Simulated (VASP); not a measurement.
# ZnSe (Pm-3m) in VASP: settings compared, part 2 of 2

VASP 6.6.1.

### Step 4. Single point, HSE06

Input file POSCAR:

```
ZnSe
1.0
    3.3251530459      0.0000000000      0.0000000000
    0.0000000000      3.3251530459      0.0000000000
    0.0000000000      0.0000000000      3.3251530459
Zn Se
1 1
Direct
    0.0000000000      0.0000000000      0.0000000000
    0.5000000000      0.5000000000      0.5000000000
```

Input file INCAR.step1:

```
ALGO     = Normal         # electronic algorithm
EDIFF    = 1E-5           # SCF threshold, eV
ENCUT    = 400            # plane-wave cutoff, eV
GGA      = PE             # functional
GGA_COMPAT= False        
ISIF     = 2              # what is computed and relaxed
ISMEAR   = -1             # smearing method
LASPH    = True           # aspherical terms in the spheres
LCHARG   = False          # write CHGCAR
LREAL    = False          # projectors in reciprocal space
LWAVE    = True           # write WAVECAR
NBANDS   = 16             # bands
NELM     = 120            # most SCF steps
PREC     = Accurate       # precision mode
SIGMA    = 0.02           # smearing width, eV
```

Input file INCAR.step2:

```
ALGO     = Normal         # electronic algorithm
EDIFF    = 1E-6           # SCF threshold, eV
ENCUT    = 400            # plane-wave cutoff, eV
GGA      = PE             # functional
GGA_COMPAT= False        
HFSCREEN = 0.2079         # screening, 1/A
ISIF     = 2              # what is computed and relaxed
ISMEAR   = -1             # smearing method
ISTART   = 1            
LASPH    = True           # aspherical terms in the spheres
LCHARG   = False          # write CHGCAR
LHFCALC  = True           # exact exchange
LREAL    = False          # projectors in reciprocal space
LWAVE    = False          # write WAVECAR
NBANDS   = 16             # bands
NELM     = 120            # most SCF steps
PREC     = Accurate       # precision mode
PRECFOCK = Normal       
SIGMA    = 0.02           # smearing width, eV
```

Input file KPOINTS:

```
k-points
0
Gamma
  4 4 4
```

Potentials or basis: VASP PAW PBE potentials, release 64 (Zn, Se).

On the command line:

```sh
$ cat potpaw_PBE.64/Zn/POTCAR potpaw_PBE.64/Se/POTCAR > POTCAR
$ cp INCAR.step1 INCAR
$ mpirun -np 1 vasp_std > vasp.out
$ cp INCAR.step2 INCAR
$ mpirun -np 1 vasp_std > vasp.out
```

OUTCAR:

```text
EDIFF = 1E-6
   ENCUT = 400
   GGA = PE
   HFSCREEN = 0.2079
   ISIF = 2
   ISMEAR = -1
   ISTART = 1
   LASPH = True
   LHFCALC = True
   LREAL = False
   NELM = 120
   PREC = Accurate
   PRECFOCK = Normal

 ion  position               nearest neighbor table
   1  0.000  0.000  0.000-   2 2.88   2 2.88   2 2.88   2 2.88   2 2.88   2 2.88   2 2.88   2 2.88

   2  0.500  0.500  0.500-   1 2.88   1 2.88   1 2.88   1 2.88   1 2.88   1 2.88   1 2.88   1 2.88

  LATTYP: Found a simple cubic cell.
 ALAT       =     3.3251530459

  Lattice vectors:

 A1 = (   3.3251530459,   0.0000000000,   0.0000000000)
 A2 = (   0.0000000000,   3.3251530459,   0.0000000000)
 A3 = (   0.0000000000,   0.0000000000,   3.3251530459)

Analysis of symmetry for initial positions (statically):
=====================================================================
 Subroutine PRICEL returns:
 Original cell was already a primitive cell.

 Routine SETGRP: Setting up the symmetry group for a
 simple cubic supercell.

 Subroutine GETGRP returns: Found 48 space group operations
 (whereof 48 operations were pure point group operations)
[... 156 lines left out ...]

 E-fermi :   4.4199     XC(G=0):  -8.8828

 val. band max:        4.1165637387   @ k =   0.5000   0.0000   0.0000
 cond. band min:       4.4266749741   @ k =   0.5000   0.2500   0.0000
 fundamental gap:      0.3101112354
 Fermi energy:         4.4199455397

 k-point     1 :       0.0000    0.0000    0.0000
  band No.  band energies     occupation
      1     -12.1944      2.00000
      2      -5.5615      2.00000
      3      -5.5615      2.00000
      4      -5.3037      2.00000
      5      -5.3037      2.00000
      6      -5.3037      2.00000
[... 167 lines left out ...]
      3      -5.7554      2.00000
      4      -5.7554      2.00000
      5      -5.1672      2.00000
      6      -5.1672      2.00000
[... 8 lines left out ...]
     15      24.6437      0.00000
     16      24.6437      0.00000

------------------------ aborting loop because EDIFF is reached ----------------------------------------

  FORCE on cell =-STRESS in cart. coord.  units (eV):
  Direction    XX          YY          ZZ          XY          YZ          ZX
  --------------------------------------------------------------------------------------
  -------------------------------------------------------------------------------------
  Total        0.2932002      0.2932002      0.2932002      0.0000000      0.0000000     -0.0000000
  in kB       12.7773242     12.7773242     12.7773242      0.0000000      0.0000000     -0.0000000
  external PRESSURE =      12.7773242 kB  Pullay stress =       0.0000000 kB

 VOLUME and BASIS-vectors are now :
 -----------------------------------------------------------------------------
  energy-cutoff  :      400.00
  volume of cell :       36.77
      direct lattice vectors                 reciprocal lattice vectors
     3.325153046  0.000000000  0.000000000     0.300738037  0.000000000  0.000000000
     0.000000000  3.325153046  0.000000000     0.000000000  0.300738037  0.000000000
     0.000000000  0.000000000  3.325153046     0.000000000  0.000000000  0.300738037

 POSITION                                       TOTAL-FORCE (eV/Angst)
 -----------------------------------------------------------------------------------
      0.00000      0.00000      0.00000         0.000000      0.000000      0.000000
      1.66258      1.66258      1.66258         0.000000      0.000000      0.000000
 -----------------------------------------------------------------------------------
    total drift:                                0.000000     -0.000000     -0.000000

  FREE ENERGIE OF THE ION-ELECTRON SYSTEM (eV)
  ---------------------------------------------------
  free  energy   TOTEN  =        -5.4411107576 eV

  energy  without entropy=       -5.4360167916  energy(sigma->0) =       -5.43856377
```

It took 6.2 min on 1 thread of Intel Xeon 8259CL, shared host; peak memory 0.25 GiB.

Results:

```
Free energy            : -5.4411 eV
Pressure               : 1.3 GPa
Band gap on the k mesh : zero (bands 9 and 10 overlap by 1.70 eV)
```

Caveat: the k points lie up to 0.47 Å⁻¹ apart, too coarse for converged energies and pressures of a metal; the structure was generated, so it needn't be the stable form of ZnSe; the PAW data sets were made with another functional, which shifts forces and pressure a little.

### Step 5. Overview

```csv
level,k mesh,cutoff (eV),smearing,grid for exact exchange (PRECFOCK),share of exact exchange,screening parameter,gap on the mesh (eV),pressure (GPa)
r2SCAN,6 × 6 × 6,550,methfessel-paxton 0.001 eV,-,-,-,none,0.6
PBE-based screened hybrid with 75 % exact exchange,4 × 4 × 4,400,fermi-dirac 0.02 eV,Normal,0.75,0.3 1/Å,none,-1.9
HSE06,4 × 4 × 4,400,fermi-dirac 0.02 eV,Normal,0.25,0.2079 1/Å,none,1.3
```

Alike in all rows: task single point; potentials or basis VASP PAW PBE potentials, release 64 (Zn, Se); no spin polarisation; cell as given.

Caveats: some runs use coarse meshes; the structure was generated, so it needn't be the stable form of ZnSe; the PAW data sets were made with another functional, which shifts forces and pressure a little.

Total energies depend on the potentials used, so only differences within one code and one set of settings carry meaning.

The gap in the log of VASP goes by the Fermi energy; the results here count the filled bands.